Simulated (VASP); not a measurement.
# V (Im-3m) in VASP: relaxation of volume and atoms at fixed shape with PBE

Aim: the relaxation of volume and atoms at fixed shape of V with PBE.

Everything below comes from runs of VASP 6.6.1. Logs are shortened: lines on timing, memory, paths and dates and some standing lists are left out, and cuts for length are marked.

### 1 The cell of the first run

The structure is cubic, space group Im-3m (No. 229). Conventional cell: a = 3.029 Å, b = 3.029 Å, c = 3.029 Å, α = 90.00°, β = 90.00°, γ = 90.00°. V (site symmetry m-3m) has 14 V at 2.62 to 3.03 Å within 3.5 Å.

### 2 Relaxation of volume and atoms at fixed shape, PBE, collinear spin, ferromagnetic start

Input file INCAR:

```
SYSTEM = V
ALGO = Normal
EDIFF = 1E-7
EDIFFG = -0.01
ENCUT = 500
GGA = PE
GGA_COMPAT = .FALSE.
IBRION = 2
ISIF = 8
ISMEAR = -1
ISPIN = 2
LASPH = .TRUE.
LCHARG = .FALSE.
LMAXMIX = 4
LORBIT = 11
LREAL = .FALSE.
LWAVE = .FALSE.
MAGMOM = 1.5
NELM = 200
NELMIN = 4
NSW = 60
PREC = Accurate
SIGMA = 0.05
```

Input file KPOINTS:

```
k-points
0
G
  9 9 9
  0 0 0
```

Input file POSCAR:

```
V
1.0
   -1.5143500000      1.5143500000      1.5143500000
    1.5143500000     -1.5143500000      1.5143500000
    1.5143500000      1.5143500000     -1.5143500000
V
1
Direct
    0.0000000000      0.0000000000      0.0000000000
```

Potentials or basis: VASP PAW PBE potentials, release 64 (V_sv).

The run is started by

```console
$ cat potpaw_PBE.64/V_sv/POTCAR > POTCAR
$ mpirun -np 1 vasp_std > vasp.out
```

OUTCAR:

```text
SYSTEM = V
   EDIFF = 1E-7
   EDIFFG = -0.01
   ENCUT = 500
   GGA = PE
   IBRION = 2
   ISIF = 8
   ISMEAR = -1
   ISPIN = 2
   LASPH = .TRUE.
   LORBIT = 11
   LREAL = .FALSE.
   NELM = 200
   NELMIN = 4
   NSW = 60
   PREC = Accurate

 ion  position               nearest neighbor table
   1  0.000  0.000  0.000-

  LATTYP: Found a body centered cubic cell.
 ALAT       =     3.0287000000

  Lattice vectors:

 A1 = (  -1.5143500000,   1.5143500000,   1.5143500000)
 A2 = (   1.5143500000,  -1.5143500000,   1.5143500000)
 A3 = (   1.5143500000,   1.5143500000,  -1.5143500000)

Analysis of symmetry for initial positions (statically):
=====================================================================
 Subroutine PRICEL returns:
 Original cell was already a primitive cell.

 Routine SETGRP: Setting up the symmetry group for a
 body centered cubic supercell.

 Subroutine GETGRP returns: Found 48 space group operations
 (whereof 48 operations were pure point group operations)
 out of a pool of 48 trial point group operations.

The static configuration has the point symmetry O_h .

Analysis of symmetry for dynamics (positions and initial velocities):
=====================================================================
 Subroutine PRICEL returns:
 Original cell was already a primitive cell.

 Routine SETGRP: Setting up the symmetry group for a
 body centered cubic supercell.

 Subroutine GETGRP returns: Found 48 space group operations
 (whereof 48 operations were pure point group operations)
 out of a pool of 48 trial point group operations.

The dynamic configuration has the point symmetry O_h .

Analysis of structural, dynamic, and magnetic symmetry:
=====================================================================
 Subroutine PRICEL returns:
 Original cell was already a primitive cell.

 Routine SETGRP: Setting up the symmetry group for a
 body centered cubic supercell.

 Subroutine GETGRP returns: Found 48 space group operations
 (whereof 48 operations were pure point group operations)
 out of a pool of 48 trial point group operations.

The overall configuration has the point symmetry O_h .

 Subroutine INISYM returns: Found 48 space group operations
 (whereof 48 operations are pure point group operations),
 and found     1 'primitive' translations

----------------------------------------------------------------------------------------

                                     Primitive cell

  volume of cell :      13.8912

  direct lattice vectors                    reciprocal lattice vectors
    -1.514350000  1.514350000  1.514350000     0.000000000  0.330174662  0.330174662
     1.514350000 -1.514350000  1.514350000     0.330174662  0.000000000  0.330174662
     1.514350000  1.514350000 -1.514350000     0.330174662  0.330174662  0.000000000

  length of vectors
     2.622931140  2.622931140  2.622931140     0.466937486  0.466937486  0.466937486

  position of ions in fractional coordinates (direct lattice)
     0.000000000  0.000000000  0.000000000

  ion indices of the primitive-cell ions
   primitive index   ion index
                 1           1

----------------------------------------------------------------------------------------

 KPOINTS: k-points

Automatic generation of k-mesh.
 Grid dimensions read from file:
 generate k-points for:    9    9    9

 Generating k-lattice:

  Cartesian coordinates                     Fractional coordinates (reciprocal lattice)
     0.000000000  0.036686074  0.036686074     0.111111111  0.000000000  0.000000000
     0.036686074  0.000000000  0.036686074     0.000000000  0.111111111  0.000000000
     0.036686074  0.036686074  0.000000000     0.000000000  0.000000000  0.111111111

  Length of vectors
     0.051881943  0.051881943  0.051881943

  Shift w.r.t. Gamma in fractional coordinates (k-lattice)
     0.000000000  0.000000000  0.000000000

 Subroutine IBZKPT returns following result:
 ===========================================

 Found     35 irreducible k-points:

 Following reciprocal coordinates:
            Coordinates               Weight
  0.000000  0.000000  0.000000      1.000000
  0.111111  0.000000  0.000000     12.000000
  0.222222  0.000000  0.000000     12.000000
  0.333333  0.000000  0.000000     12.000000
  0.444444  0.000000  0.000000     12.000000
  0.111111  0.111111  0.000000     24.000000
[... 16 lines left out ...]
 -0.333333  0.444444  0.111111     48.000000
 -0.444444 -0.444444  0.111111     24.000000
 [... further k-points ...]
   k-points           NKPTS =     35   k-points in BZ     NKDIM =     35   number of bands    NBANDS=     11
   number of dos      NEDOS =    301   number of ions     NIONS =      1
   total plane-waves  NPLWV =   8000
   dimension x,y,z NGX =    20 NGY =   20 NGZ =   20
   dimension x,y,z NGXF=    40 NGYF=   40 NGZF=   40
   ions per type =               1
   NGX,Y,Z   is equivalent  to a cutoff of  12.68, 12.68, 12.68 a.u.
   NGXF,Y,Z  is equivalent  to a cutoff of  25.35, 25.35, 25.35 a.u.
 SYSTEM =  V
   PREC   = accura    normal or accurate (medium, high low for compatibility)
   ISTART =      0    job   : 0-new  1-cont  2-samecut
   ICHARG =      2    charge: 1-file 2-atom 10-const
   ISPIN  =      2    spin polarized calculation?
   LNONCOLLINEAR =      F non collinear calculations
   LSORBIT =      F    spin-orbit coupling
   LASPH  =      T    aspherical Exc in radial PAW
   ENCUT  =  500.0 eV  36.75 Ry    6.06 a.u.   4.78  4.78  4.78*2*pi/ulx,y,z
   NELM   =    200;   NELMIN=  4; NELMDL= -5     # of ELM steps
   EDIFF  = 0.1E-06   stopping-criterion for ELM
   LREAL  =      F    real-space projection
   EDIFFG = -.1E-01   stopping-criterion for IOM
   NSW    =     60    number of steps for IOM
   IBRION =      2    ionic relax: 0-MD 1-quasi-New 2-CG
   NFREE  =      1    steps in history (QN), initial steepest desc. (CG)
   ISIF   =      8    stress and relaxation
   ISYM   =      2    0-nonsym 1-usesym 2-fastsym
   POTIM  = 0.5000    time-step for ionic-motion
   TEBEG  =    0.0;   TEEND  =   0.0 temperature during run
   PSTRESS=    0.0 pullay stress
   NELECT =      13.0000    total number of electrons
   NUPDOWN=      -1.0000    fix difference up-down
   EMIN   =  10.00;   EMAX   =-10.00  energy-range for DOS
   EFERMI =   0.00;   METHOD = LEGACY
   ISMEAR =    -1;   SIGMA  =   0.05  broadening in eV -4-tet -1-fermi 0-gaus
   EFERMI_NEDOS =   21; number of points for ismear=-14 and -15
   IALGO  =     38    algorithm
   IMIX   =      4    mixing-type and parameters
     AMIX     =   0.40;   BMIX     =  1.00
     AMIX_MAG =   1.60;   BMIX_MAG =  1.00
  volume/ion in A,a.u.               =      13.89        93.74
  Fermi-wavevector in a.u.,A,eV,Ry     =   1.601313  3.026044 34.888125  2.564205
  Thomas-Fermi vector in A             =   2.698311
   LORBIT       =     11    0 simple, 1 ext, 2 COOP (PROOUT), +10 PAW based schemes
   GGA     = PE    functional components
   LHFCALC =     F    Hartree Fock is set to
   AEXX    =    0.0000 exact exchange contribution
   IVDW    =     0    specifies the selected vdW correction
   LEPSILON=     F    determine dielectric tensor
   LRPA    =     F    only Hartree local field effects (RPA)
 conjugate gradient relaxation of ions
 spin polarized calculation
  energy-cutoff  :      500.00
  volume of cell :       13.89
 maximum number of plane-waves:       370
   NGX =  9   NGY =  9   NGZ =  9

--------------------------------------- Ionic step        1  -------------------------------------------

 number of electron      12.9999997 magnetization       0.1544802

 Free energy of the ion-electron system (eV)
  ---------------------------------------------------
  ext. energy  EPLUGINS =         0.00000000
  ---------------------------------------------------
  free energy    TOTEN  =        -8.98793467 eV

  energy without entropy =       -8.96919068  energy(sigma->0) =       -8.97856267

------------------------ aborting loop because EDIFF is reached ----------------------------------------

  FORCE on cell =-STRESS in cart. coord.  units (eV):
  Direction    XX          YY          ZZ          XY          YZ          ZX
  --------------------------------------------------------------------------------------
  -------------------------------------------------------------------------------------
  Total       -0.4682293     -0.4682293     -0.4682293     -0.0000000     -0.0000000     -0.0000000
  in kB      -54.0045504    -54.0045504    -54.0045504     -0.0000000     -0.0000000     -0.0000000
  external PRESSURE =     -54.0045504 kB  Pullay stress =       0.0000000 kB
[... 20 lines left out ...]
  energy  without entropy=       -8.9691906819  energy(sigma->0) =       -8.97856267

--------------------------------------- Ionic step        2  -------------------------------------------

 number of electron      13.0000001 magnetization      -0.0001830

 E-fermi :  10.2737     XC(G=0): -13.1041

 val. band max:       10.2562627686   @ k =   0.2222   0.0000   0.0000
 cond. band min:      10.2937950906   @ k =  -0.2222   0.3333   0.1111
 fundamental gap:      0.0375323220
 Fermi energy:        10.2737119025

 spin component 1

 k-point     1 :       0.0000    0.0000    0.0000
  band No.  band energies     occupation
      1     -53.4424      1.00000
      2     -26.6803      1.00000
      3     -26.6803      1.00000
      4     -26.6803      1.00000
      5       3.5212      1.00000
      6      10.6375      0.00069
      7      10.6375      0.00069
      8      10.6375      0.00069
      9      12.7478      0.00000
     10      12.7478      0.00000
     11      30.9662      0.00000
[... 694 lines left out ...]
  energy  without entropy=       -8.9695785034  energy(sigma->0) =       -8.97808200

--------------------------------------- Ionic step        3  -------------------------------------------

 number of electron      12.9999990 magnetization      -0.0000576

 Free energy of the ion-electron system (eV)
  ---------------------------------------------------
  ext. energy  EPLUGINS =         0.00000000
  ---------------------------------------------------
  free energy    TOTEN  =        -8.99577100 eV

  energy without entropy =       -8.97615007  energy(sigma->0) =       -8.98596053

 E-fermi :   9.8080     XC(G=0): -12.9124

 val. band max:        9.8061804136   @ k =   0.2222   0.0000   0.0000
 cond. band min:       9.8361073173   @ k =   0.3333   0.1111   0.1111
 fundamental gap:      0.0299269038
 Fermi energy:         9.8080156545

 spin component 1

 k-point     1 :       0.0000    0.0000    0.0000
  band No.  band energies     occupation
      1     -53.9469      1.00000
      2     -27.2456      1.00000
      3     -27.2456      1.00000
      4     -27.2456      1.00000
      5       3.1444      1.00000
      6      10.1710      0.00070
      7      10.1710      0.00070
      8      10.1710      0.00070
      9      12.1890      0.00000
     10      12.1890      0.00000
     11      30.2374      0.00000
[... 690 lines left out ...]
  FREE ENERGIE OF THE ION-ELECTRON SYSTEM (eV)
  ---------------------------------------------------
  free  energy   TOTEN  =        -8.9957709985 eV

  energy  without entropy=       -8.9761500667  energy(sigma->0) =       -8.98596053

 reached required accuracy - stopping structural energy minimisation

 total charge

# of ion       s       p       d       tot
------------------------------------------
    1        2.340   6.218   3.103  11.661

 magnetization (x)

# of ion       s       p       d       tot
------------------------------------------
    1       -0.000  -0.000  -0.000  -0.000
```

Run time: 20 s. Hardware: 1 thread of Intel Xeon 8481C, shared host; peak memory 0.14 GiB.

Results:

```
Free energy                                           : -8.9958 eV
Relaxed volume                                        : 13.44 Å³/atom
Relaxed cell                                          : a = 2.594 Å, b = 2.594 Å, c = 2.594 Å, α = 109.47°, β = 109.47°, γ = 109.47°
Space group after relaxing (to 0.1 Å)                 : Im-3m (No. 229)
Energy gained by relaxing                             : 7.8 meV/atom
Ionic steps                                           : 3
Pressure after relaxing                               : -0.1 GPa
Net moment                                            : 0.00 μB per cell
Valence electrons inside the program's atomic spheres : V 11.66
```

Step by step:
```tsv
step	energy change (eV)	largest force (eV/Å)	pressure (GPa)	volume (Å³)
1	0.0000	0.0000	-5.40	13.89
2	0.0013	0.0000	6.52	12.97
3	-0.0078	0.0000	-0.05	13.44
```

Final structure:
```xyz
1
Lattice="-1.4978 1.4978 1.4978 1.4978 -1.4978 1.4978 1.4978 1.4978 -1.4978" Properties=species:S:1:pos:R:3 pbc="T T T"
V     0.0000    0.0000    0.0000
```

Caveat: the moments typed at the start vanished in this run.
